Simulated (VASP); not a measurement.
Write the native input for VASP 6.6.1 that does the following.

```
Task                   : single point
Functional             : PBE
Potentials or basis    : VASP PAW PBE potentials, release 64 (Mn_pv, Sb, F, Br)
Cutoff                 : 520 eV
k mesh                 : 5 × 5 × 2
Occupations            : fermi-dirac, width 0.0767 eV
Spin                   : no spin polarisation
Hubbard terms          : Mn d U = 4.0 eV
Dipole correction      : no
Further INCAR settings : ALGO = Normal; EDIFF = 1e-06; NBANDS = 50
```

The structure of MnSbBrF2 lies in POSCAR:

```
MnSbBrF2
1.0
    0.0000000000      3.6394180000      0.0000000000
    5.9866250000     -1.8197090000      0.0000000000
    0.1580930000      0.0000000000     -9.0572370000
Mn Sb F Br
2 2 4 2
Direct
    0.0000000000      0.0000000000      0.5000000000
    0.0000000000      0.0000000000      0.0000000000
    0.2910000000      0.5820000000      0.8094000000
    0.7090000000      0.4180000000      0.1906000000
    0.9240000000      0.8480000000      0.7570000000
    0.0760000000      0.1520000000      0.2430000000
    0.3600000000      0.7200000000      0.0488400000
    0.6400000000      0.2800000000      0.9511600000
    0.3660000000      0.7320000000      0.4299000000
    0.6340000000      0.2680000000      0.5701000000
```

One way to write it, as run:

INCAR

```
PREC     = Accurate       # precision mode
ENCUT    = 520            # plane-wave cutoff, eV
EDIFF    = 1E-6           # SCF threshold, eV
ISMEAR   = -1             # smearing method
SIGMA    = 0.0767         # smearing width, eV
LREAL    = F              # projectors in reciprocal space
LASPH    = T              # aspherical terms in the spheres
NELM     = 150            # most SCF steps
ALGO     = Normal         # electronic algorithm
ISIF     = 2              # what is computed and relaxed
LWAVE    = F              # write WAVECAR
LCHARG   = F              # write CHGCAR
LMAXMIX  = 4              # l up to which the mixer works
LDAU     = T              # DFT+U
LDAUTYPE = 2            
LDAUL    = 2 -1 -1 -1     # shell
LDAUU    = 4 0 0 0        # U, eV
LDAUJ    = 0 0 0 0      
LDAUPRINT= 1            
GGA      = PE             # functional
NBANDS   = 50             # bands
```

KPOINTS

```
regular mesh
0
Gamma
  5 5 2
```

Potentials or basis: VASP PAW PBE potentials, release 64 (Mn_pv, Sb, F, Br).

The run is started by

```sh
$ cat potpaw_PBE.64/Mn_pv/POTCAR potpaw_PBE.64/Sb/POTCAR potpaw_PBE.64/F/POTCAR potpaw_PBE.64/Br/POTCAR > POTCAR
$ mpirun -np 1 vasp_std > vasp.out
```

Results of the run:

```yaml
Pressure: -3.6 GPa
Largest_force: 1.084 eV/Å
Band_gap_on_the_k_mesh: zero (bands 39 and 40 overlap by 0.30 eV)
```

Caveat: the k points lie up to 0.36 Å⁻¹ apart; spin-orbit coupling is left out, which moves the levels of the heavy elements; the run has no spin polarisation; U without spin polarisation on a metal has little footing; forces of over 1 eV/Å act on the atoms, so gaps and moduli don't describe the material at rest.

It took 5.7 min on 1 thread of Intel(R) Xeon(R) Platinum 8488C (Sapphire Rapids) (shared host), peak memory 0.4 GiB.
